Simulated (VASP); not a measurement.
# GaN in VASP: a series of runs

GaN is run at these levels: LDA; tasks: single point.

Program: VASP 6.6.1. These are calculated values, not measurements. Logs are shortened: lines on timing, memory, paths and dates and some standing lists are left out, and cuts for length are marked.

**1. The cell of the first run**

The cell holds a slab with vacuum, 8 atoms: a = 3.152 Å, b = 5.138 Å, c = 19.639 Å, α = 90.00°, β = 90.00°, γ = 90.00°.

**2. Single point, LDA**

File INCAR:

```
SYSTEM = GaN
PREC     = Accurate       ! precision mode
ENCUT    = 520            ! plane-wave cutoff, eV
EDIFF    = 1E-6           ! SCF threshold, eV
ISMEAR   = -1             ! smearing method
SIGMA    = 0.02           ! smearing width, eV
LREAL    = .FALSE.        ! projectors in reciprocal space
LASPH    = .TRUE.         ! aspherical terms in the spheres
NELM     = 100            ! most SCF steps
ALGO     = Normal         ! electronic algorithm
ISIF     = 2              ! what is computed and relaxed
LWAVE    = .FALSE.        ! write WAVECAR
LCHARG   = .FALSE.        ! write CHGCAR
LDIPOL   = .TRUE.       
IDIPOL   = 3            
DIPOL    = 0.5 0.5 0.500
NBANDS   = 46             ! bands
```

File KPOINTS:

```
regular mesh
0
G
  8 5 1
  0 0 0
```

File POSCAR:

```
GaN
1.0
    3.1516728568      0.0000000000      0.0000000000
    0.0000000000      5.1380245888      0.0000000000
    0.0000000000      0.0000000000     19.6392000000
Ga N
4 4
Direct
    0.0000000000      0.0617967160      0.4073475918
    0.5000000000      0.5617967160      0.4536737962
    0.5000000000      0.0617967160      0.5463262038
    0.0000000000      0.5617967160      0.5926524082
    0.0000000000      0.4382032840      0.4073475918
    0.5000000000      0.9382032840      0.4536737962
    0.5000000000      0.4382032840      0.5463262038
    0.0000000000      0.9382032840      0.5926524082
```

Potentials or basis: VASP PAW LDA potentials, release 64 (Ga_d, N).

The run is started by

```console
$ cat potpaw_LDA.64/Ga_d/POTCAR potpaw_LDA.64/N/POTCAR > POTCAR
$ mpirun -np 1 vasp_std > vasp.out
```

OUTCAR:

```text
SYSTEM = GaN
   PREC = Accurate
   ENCUT = 520
   EDIFF = 1E-6
   ISMEAR = -1
   LREAL = .FALSE.
   LASPH = .TRUE.
   NELM = 100
   ISIF = 2

 ion  position               nearest neighbor table
   1  0.000  0.062  0.407-   6 1.93   6 1.93   5 1.93
   2  0.500  0.562  0.454-   7 1.93   5 1.93   5 1.93   6 1.93
   3  0.500  0.062  0.546-   6 1.93   8 1.93   8 1.93   7 1.93
   4  0.000  0.562  0.593-   7 1.93   7 1.93   8 1.93
   5  0.000  0.438  0.407-   2 1.93   2 1.93   1 1.93
   6  0.500  0.938  0.454-   3 1.93   1 1.93   1 1.93   2 1.93
   7  0.500  0.438  0.546-   2 1.93   4 1.93   4 1.93   3 1.93
   8  0.000  0.938  0.593-   3 1.93   3 1.93   4 1.93

  LATTYP: Found a simple orthorhombic cell.
 ALAT       =     3.1516728568
 B/A-ratio  =     1.6302531456
 C/A-ratio  =     6.2313574068

  Lattice vectors:

 A1 = (   3.1516728568,   0.0000000000,   0.0000000000)
 A2 = (   0.0000000000,   5.1380245888,   0.0000000000)
 A3 = (   0.0000000000,   0.0000000000,  19.6392000000)

Analysis of symmetry for initial positions (statically):
=====================================================================
 Subroutine PRICEL returns:
 Original cell was already a primitive cell.

 Routine SETGRP: Setting up the symmetry group for a
 simple orthorhombic supercell.

 Subroutine GETGRP returns: Found  4 space group operations
 (whereof  2 operations were pure point group operations)
 out of a pool of  8 trial point group operations.

The static configuration has the point symmetry C_1h.
 The point group associated with its full space group is C_2v.

Analysis of symmetry for dynamics (positions and initial velocities):
=====================================================================
 Subroutine PRICEL returns:
 Original cell was already a primitive cell.

 Routine SETGRP: Setting up the symmetry group for a
 simple orthorhombic supercell.

 Subroutine GETGRP returns: Found  4 space group operations
 (whereof  2 operations were pure point group operations)
 out of a pool of  8 trial point group operations.

The dynamic configuration has the point symmetry C_1h.
 The point group associated with its full space group is C_2v.

 Subroutine INISYM returns: Found  4 space group operations
 (whereof  2 operations are pure point group operations),
 and found     1 'primitive' translations

----------------------------------------------------------------------------------------

                                     Primitive cell

  volume of cell :     318.0249

  direct lattice vectors                    reciprocal lattice vectors
     3.151672857  0.000000000  0.000000000     0.317291815  0.000000000  0.000000000
     0.000000000  5.138024589  0.000000000     0.000000000  0.194627329  0.000000000
     0.000000000  0.000000000 19.639200000     0.000000000  0.000000000  0.050918571

  length of vectors
     3.151672857  5.138024589 19.639200000     0.317291815  0.194627329  0.050918571

  position of ions in fractional coordinates (direct lattice)
     0.000000000  0.061796716  0.407347592
     0.500000000  0.561796716  0.453673796
     0.500000000  0.061796716  0.546326204
     0.000000000  0.561796716  0.592652408
     0.000000000  0.438203284  0.407347592
     0.500000000  0.938203284  0.453673796
     0.500000000  0.438203284  0.546326204
     0.000000000  0.938203284  0.592652408

  ion indices of the primitive-cell ions
   primitive index   ion index
                 1           1
                 2           2
                 3           3
                 4           4
                 5           5
                 6           6
                 7           7
                 8           8

----------------------------------------------------------------------------------------

 KPOINTS: regular mesh

Automatic generation of k-mesh.
 Grid dimensions read from file:
 generate k-points for:    8    5    1

 Generating k-lattice:

  Cartesian coordinates                     Fractional coordinates (reciprocal lattice)
     0.039661477  0.000000000  0.000000000     0.125000000  0.000000000  0.000000000
     0.000000000  0.038925466  0.000000000     0.000000000  0.200000000  0.000000000
     0.000000000  0.000000000  0.050918571     0.000000000  0.000000000  1.000000000

  Length of vectors
     0.039661477  0.038925466  0.050918571

  Shift w.r.t. Gamma in fractional coordinates (k-lattice)
     0.000000000  0.000000000  0.000000000

 Subroutine IBZKPT returns following result:
 ===========================================

 Found     15 irreducible k-points:

 Following reciprocal coordinates:
            Coordinates               Weight
  0.000000  0.000000  0.000000      1.000000
  0.125000  0.000000  0.000000      2.000000
  0.250000  0.000000  0.000000      2.000000
  0.375000  0.000000  0.000000      2.000000
  0.500000  0.000000  0.000000      1.000000
  0.000000  0.200000  0.000000      2.000000
  0.125000  0.200000  0.000000      4.000000
  0.250000  0.200000  0.000000      4.000000
  0.375000  0.200000  0.000000      4.000000
  0.500000  0.200000  0.000000      2.000000
  0.000000  0.400000  0.000000      2.000000
  0.125000  0.400000  0.000000      4.000000
  0.250000  0.400000  0.000000      4.000000
  0.375000  0.400000  0.000000      4.000000
  0.500000  0.400000  0.000000      2.000000
   k-points           NKPTS =     15   k-points in BZ     NKDIM =     15   number of bands    NBANDS=     46
   number of dos      NEDOS =    301   number of ions     NIONS =      8
   total plane-waves  NPLWV = 144000
   dimension x,y,z NGX =    24 NGY =   40 NGZ =  150
   dimension x,y,z NGXF=    48 NGYF=   80 NGZF=  300
   ions per type =               4   4
   NGX,Y,Z   is equivalent  to a cutoff of  12.66, 12.94, 12.70 a.u.
   NGXF,Y,Z  is equivalent  to a cutoff of  25.32, 25.88, 25.40 a.u.
 SYSTEM =  GaN
   PREC   = accura    normal or accurate (medium, high low for compatibility)
   ISTART =      0    job   : 0-new  1-cont  2-samecut
   ICHARG =      2    charge: 1-file 2-atom 10-const
   ISPIN  =      1    spin polarized calculation?
   LNONCOLLINEAR =      F non collinear calculations
   LSORBIT =      F    spin-orbit coupling
   LASPH  =      T    aspherical Exc in radial PAW
   ENCUT  =  520.0 eV  38.22 Ry    6.18 a.u.   5.86  9.55 36.52*2*pi/ulx,y,z
   NELM   =    100;   NELMIN=  2; NELMDL= -5     # of ELM steps
   EDIFF  = 0.1E-05   stopping-criterion for ELM
   LREAL  =      F    real-space projection
   EDIFFG = 0.1E-04   stopping-criterion for IOM
   NSW    =      0    number of steps for IOM
   IBRION =     -1    ionic relax: 0-MD 1-quasi-New 2-CG
   NFREE  =      0    steps in history (QN), initial steepest desc. (CG)
   ISIF   =      2    stress and relaxation
   ISYM   =      2    0-nonsym 1-usesym 2-fastsym
   POTIM  = 0.5000    time-step for ionic-motion
   TEBEG  =    0.0;   TEEND  =   0.0 temperature during run
   PSTRESS=    0.0 pullay stress
   NELECT =      72.0000    total number of electrons
   NUPDOWN=      -1.0000    fix difference up-down
   EMIN   =  10.00;   EMAX   =-10.00  energy-range for DOS
   EFERMI =   0.00;   METHOD = LEGACY
   ISMEAR =    -1;   SIGMA  =   0.02  broadening in eV -4-tet -1-fermi 0-gaus
   EFERMI_NEDOS =   21; number of points for ismear=-14 and -15
   IALGO  =     38    algorithm
   IMIX   =      4    mixing-type and parameters
     AMIX     =   0.40;   BMIX     =  1.00
     AMIX_MAG =   1.60;   BMIX_MAG =  1.00
  volume/ion in A,a.u.               =      39.75       268.27
  Fermi-wavevector in a.u.,A,eV,Ry     =   0.997773  1.885519 13.545307  0.995552
  Thomas-Fermi vector in A             =   2.129952
   LORBIT       =      0    0 simple, 1 ext, 2 COOP (PROOUT), +10 PAW based schemes
   GGA     = CA    functional components
   LHFCALC =     F    Hartree Fock is set to
   AEXX    =    0.0000 exact exchange contribution
   IVDW    =     0    specifies the selected vdW correction
   LEPSILON=     F    determine dielectric tensor
   LRPA    =     F    only Hartree local field effects (RPA)
 non-spin polarized calculation
  energy-cutoff  :      520.00
  volume of cell :      318.02
 maximum number of plane-waves:      8628
 NGX is ok and might be reduce to    24
   NGX = 11   NGY = 19   NGZ = 73

 dipolmoment           0.000000      0.000000      0.000000 electrons x Angstroem

 number of electron      71.9999977 magnetization

 dipolmoment           0.000000      0.000000     -0.000000 electrons x Angstroem

 Free energy of the ion-electron system (eV)
  ---------------------------------------------------
  ext. energy  EPLUGINS =         0.00000000
  ---------------------------------------------------
  free energy    TOTEN  =       -50.96520619 eV

  energy without entropy =      -50.96520452  energy(sigma->0) =      -50.96520536

 E-fermi :  -1.9757     XC(G=0):  -4.2857

 val. band max:       -2.1645393821   @ k =   0.0000   0.0000   0.0000
 cond. band min:      -1.7869475184   @ k =   0.0000   0.0000   0.0000
 fundamental gap:      0.3775918636
 Fermi energy:        -1.9757039698

 k-point     1 :       0.0000    0.0000    0.0000
  band No.  band energies     occupation
      1     -18.4279      2.00000
      2     -18.0250      2.00000
      3     -17.1254      2.00000
      4     -17.1138      2.00000
      5     -16.6401      2.00000
      6     -16.6372      2.00000
[... 38 lines left out ...]
     45       4.0073      0.00000
     46       4.3662      0.00000

 k-point     2 :       0.1250    0.0000    0.0000
  band No.  band energies     occupation
      1     -18.3605      2.00000
      2     -17.9931      2.00000
      3     -17.1028      2.00000
      4     -17.0941      2.00000
      5     -16.6555      2.00000
      6     -16.6525      2.00000
[... 38 lines left out ...]
     45       4.4023      0.00000
     46       4.6710      0.00000

 k-point     3 :       0.2500    0.0000    0.0000
  band No.  band energies     occupation
      1     -18.2180      2.00000
      2     -17.9313      2.00000
      3     -17.0575      2.00000
      4     -17.0563      2.00000
      5     -16.6457      2.00000
      6     -16.6422      2.00000
[... 38 lines left out ...]
     45       5.1795      0.00000
     46       5.4181      0.00000

 k-point     4 :       0.3750    0.0000    0.0000
  band No.  band energies     occupation
      1     -18.1094      2.00000
      2     -17.8902      2.00000
      3     -17.0312      2.00000
      4     -17.0261      2.00000
      5     -16.6177      2.00000
      6     -16.6099      2.00000
[... 479 lines left out ...]
     45       5.1287      0.00000
     46       5.1806      0.00000

 k-point    14 :       0.3750    0.4000    0.0000
  band No.  band energies     occupation
      1     -17.9900      2.00000
      2     -17.9225      2.00000
      3     -16.9736      2.00000
      4     -16.9719      2.00000
      5     -16.6156      2.00000
      6     -16.6134      2.00000
[... 38 lines left out ...]
     45       5.4730      0.00000
     46       5.9387      0.00000

 k-point    15 :       0.5000    0.4000    0.0000
  band No.  band energies     occupation
      1     -17.9691      2.00000
      2     -17.9084      2.00000
      3     -16.9703      2.00000
      4     -16.9680      2.00000
      5     -16.5949      2.00000
      6     -16.5915      2.00000
[... 38 lines left out ...]
     45       5.7795      0.00000
     46       6.2248      0.00000

------------------------ aborting loop because EDIFF is reached ----------------------------------------

 vacuum level on the upper side and lower side of the slab       (xc-potential included)        -0.137        -0.137

  FORCE on cell =-STRESS in cart. coord.  units (eV):
  Direction    XX          YY          ZZ          XY          YZ          ZX
  --------------------------------------------------------------------------------------
  -------------------------------------------------------------------------------------
  Total       -0.9976204     -6.8706833     -2.0240963      0.0000000      0.0000000      0.0000000
  in kB       -5.0259110    -34.6138106    -10.1971933      0.0000000      0.0000000      0.0000000
  external PRESSURE =     -16.6123050 kB  Pullay stress =       0.0000000 kB

 VOLUME and BASIS-vectors are now :
 -----------------------------------------------------------------------------
  energy-cutoff  :      520.00
  volume of cell :      318.02
      direct lattice vectors                 reciprocal lattice vectors
     3.151672857  0.000000000  0.000000000     0.317291815  0.000000000  0.000000000
     0.000000000  5.138024589  0.000000000     0.000000000  0.194627329  0.000000000
     0.000000000  0.000000000 19.639200000     0.000000000  0.000000000  0.050918571

 POSITION                                       TOTAL-FORCE (eV/Angst)
 -----------------------------------------------------------------------------------
      0.00000      0.31751      7.99998         0.000000      1.851332      1.682909
      1.57584      2.88653      8.90979         0.000000     -0.667905     -1.821391
      1.57584      0.31751     10.72941         0.000000     -0.667905      1.821391
      0.00000      2.88653     11.63922         0.000000      1.851332     -1.682909
      0.00000      2.25150      7.99998         0.000000     -0.702542      0.615649
      1.57584      4.82051      8.90979         0.000000     -0.480885     -1.694126
      1.57584      2.25150     10.72941         0.000000     -0.480885      1.694126
      0.00000      4.82051     11.63922         0.000000     -0.702542     -0.615649
 -----------------------------------------------------------------------------------
    total drift:                                0.000000      0.001402     -0.000002

  FREE ENERGIE OF THE ION-ELECTRON SYSTEM (eV)
  ---------------------------------------------------
  free  energy   TOTEN  =       -50.9652061881 eV

  energy  without entropy=      -50.9652045230  energy(sigma->0) =      -50.96520536

 vacuum level on the upper side and lower side of the slab         2.951         2.951
```

Wall time 3.6 min (1 thread of Intel Xeon Platinum 8488C (Sapphire Rapids), shared host); peak memory 0.38 GiB.

What came out:

* Free energy: -50.9652 eV
* Largest force: 2.502 eV/Å
* Band gap on the k mesh: 0.38 eV

Forces on the atoms (eV/Å):
```
Ga   0.000  1.851  1.683
Ga   0.000 -0.668 -1.821
Ga   0.000 -0.668  1.821
Ga   0.000  1.851 -1.683
N    0.000 -0.703  0.616
N    0.000 -0.481 -1.694
N    0.000 -0.481  1.694
N    0.000 -0.703 -0.616
```

**3. Single point, LDA**

File INCAR:

```
SYSTEM = GaN
PREC = Accurate
ENCUT = 520
EDIFF = 1E-6
ISMEAR = -1
SIGMA = 0.02
LREAL = .False.
LASPH = .True.
NELM = 80
ALGO = Normal
ISIF = 2
LWAVE = .False.
LCHARG = .False.
LDIPOL = .True.
IDIPOL = 3
DIPOL = 0.5 0.5 0.500
GGA = CA
NBANDS = 46
```

File KPOINTS:

```
Automatic mesh
0
Gamma
  8 5 1
  0 0 0
```

File POSCAR:

```
GaN
1.0
    3.1516728568      0.0000000000      0.0000000000
    0.0000000000      5.1380245888      0.0000000000
    0.0000000000      0.0000000000     19.6392000000
Ga N
4 4
Direct
    0.0000000000      0.0836996701      0.4237263035
    0.5000000000      0.5592037065      0.4440537786
    0.5000000000      0.0592047350      0.5559463162
    0.0000000000      0.5837007103      0.5762737902
    0.0000000000      0.4294104314      0.4090859379
    0.5000000000      0.9276840981      0.4523548405
    0.5000000000      0.4276850967      0.5476451745
    0.0000000000      0.9294115519      0.5909138586
```

Potentials or basis: VASP PAW LDA potentials, release 64 (Ga_d, N).

The run is started by

```console
$ cat potpaw_LDA.64/Ga_d/POTCAR potpaw_LDA.64/N/POTCAR > POTCAR
$ mpirun -np 1 vasp_std > vasp.out
```

It took 3.4 min on 1 thread of Intel Xeon Platinum 8488C (Sapphire Rapids), shared host; peak memory 0.38 GiB.

It converged, with:

* Free energy: -52.1098 eV
* Largest force: 0.068 eV/Å
* Band gap on the k mesh: 2.00 eV (least direct gap 2.04 eV)

Forces in eV/Å, atoms in the order of the input:
```
Ga   0.000 -0.027 -0.039
Ga   0.000  0.006  0.018
Ga   0.000  0.006 -0.018
Ga   0.000 -0.027  0.039
N    0.000  0.030 -0.060
N    0.000 -0.009  0.027
N    0.000 -0.009 -0.027
N    0.000  0.030  0.060
```

Levels at points of the mesh, in eV from the valence-band top:
| k point | band 34 | band 35 | band 36 | band 37 | band 38 | band 39 |
| --- | --- | --- | --- | --- | --- | --- |
| (0.00, 0.00, 0.00) | -0.35 | -0.16 | -0.04 | 2.00 | 3.50 | 5.22 |
| (0.50, 0.00, 0.00) | -1.03 | -0.68 | -0.40 | 3.59 | 4.09 | 5.81 |

**4. Single point, LDA**

File INCAR:

```
PREC = Accurate
ENCUT = 520
EDIFF = 1E-7
ISMEAR = -1
SIGMA = 0.02
LREAL = F
LASPH = T
NELM = 60
ALGO = Normal
ISIF = 2
LWAVE = F
LCHARG = F
LDIPOL = T
IDIPOL = 3
DIPOL = 0.5 0.5 0.500
NBANDS = 46
```

File KPOINTS:

```
Automatic mesh
0
Gamma
  8 5 1
```

POSCAR is that of step 3.

The run is started by

```console
$ cat potpaw_LDA.64/Ga_d/POTCAR potpaw_LDA.64/N/POTCAR > POTCAR
$ mpirun -np 1 vasp_std > vasp.out
```

Wall time 13 min (1 thread of Intel Xeon 8259CL, shared host); peak memory 0.38 GiB.

Results (log left out):

```yaml
Free_energy: -52.1098 eV
Largest_force: 0.068 eV/Å
Band_gap_on_the_k_mesh: 2.00 eV (least direct gap 2.04 eV)
```

Forces on the atoms (eV/Å):
```
Ga   0.000 -0.027 -0.039
Ga   0.000  0.006  0.018
Ga   0.000  0.006 -0.018
Ga   0.000 -0.027  0.039
N    0.000  0.030 -0.060
N    0.000 -0.009  0.027
N    0.000 -0.009 -0.027
N    0.000  0.030  0.060
```

Levels at points of the mesh, in eV from the valence-band top:
```
           k point  band 32  band 33  band 34  band 35  band 36  band 37  band 38  band 39  band 40  band 41
(0.00, 0.00, 0.00)    -0.86    -0.53    -0.35    -0.16    -0.04     2.00     3.50     5.22     5.34     5.59
(0.50, 0.00, 0.00)    -3.12    -2.60    -1.03    -0.68    -0.40     3.59     4.09     5.81     6.06     6.48
```

**5. Single point, LDA**

File INCAR:

```
PREC     = Accurate       # precision mode
ENCUT    = 520            # plane-wave cutoff, eV
EDIFF    = 1E-6           # SCF threshold, eV
ISMEAR   = -1             # smearing method
SIGMA    = 0.02           # smearing width, eV
LREAL    = False          # projectors in reciprocal space
LASPH    = True           # aspherical terms in the spheres
NELM     = 100            # most SCF steps
ALGO     = Normal         # electronic algorithm
ISIF     = 2              # what is computed and relaxed
LWAVE    = False          # write WAVECAR
LCHARG   = False          # write CHGCAR
NBANDS   = 46             # bands
```

File KPOINTS:

```
regular mesh
0
Gamma
  8 5 1
```

POSCAR is that of step 4.

The run is started by

```console
$ cat potpaw_LDA.64/Ga_d/POTCAR potpaw_LDA.64/N/POTCAR > POTCAR
$ mpirun -np 1 vasp_std > vasp.out
```

Wall time 13 min (1 thread of Intel Xeon 8259CL, shared host); peak memory 0.38 GiB.

The run converged. Its results:

| Item | Value |
| --- | --- |
| Free energy | -52.1098 eV |
| Largest force | 0.068 eV/Å |
| Band gap on the k mesh | 2.00 eV (least direct gap 2.04 eV) |

Forces on the atoms (eV/Å):
```
Ga   0.000 -0.027 -0.039
Ga   0.000  0.006  0.018
Ga   0.000  0.006 -0.018
Ga   0.000 -0.027  0.039
N    0.000  0.030 -0.060
N    0.000 -0.009  0.027
N    0.000 -0.009 -0.027
N    0.000  0.030  0.060
```

Levels at points of the mesh, in eV from the valence-band top:
| k point | band 34 | band 35 | band 36 | band 37 | band 38 | band 39 |
| --- | --- | --- | --- | --- | --- | --- |
| (0.00, 0.00, 0.00) | -0.35 | -0.16 | -0.04 | 2.00 | 3.50 | 5.22 |
| (0.50, 0.00, 0.00) | -1.03 | -0.68 | -0.40 | 3.59 | 4.09 | 5.81 |

**6. Summary**

| cell | dipole correction | gap on the mesh (eV) | largest force (eV/Å) |
| --- | --- | --- | --- |
| as given, atomic positions A | yes | 0.38 | 2.50 |
| as given, atomic positions B | yes | 2.00 | 0.07 |
| as given, atomic positions B | no | 2.00 | 0.07 |

Alike in all rows: task single point; level LDA; potentials or basis VASP PAW LDA potentials, release 64 (Ga_d, N); no spin polarisation; k mesh 8 × 5 × 1; cutoff (eV) 520; smearing fermi-dirac 0.02 eV.

Total energies depend on the potentials used, so only differences within one code and one set of settings carry meaning.
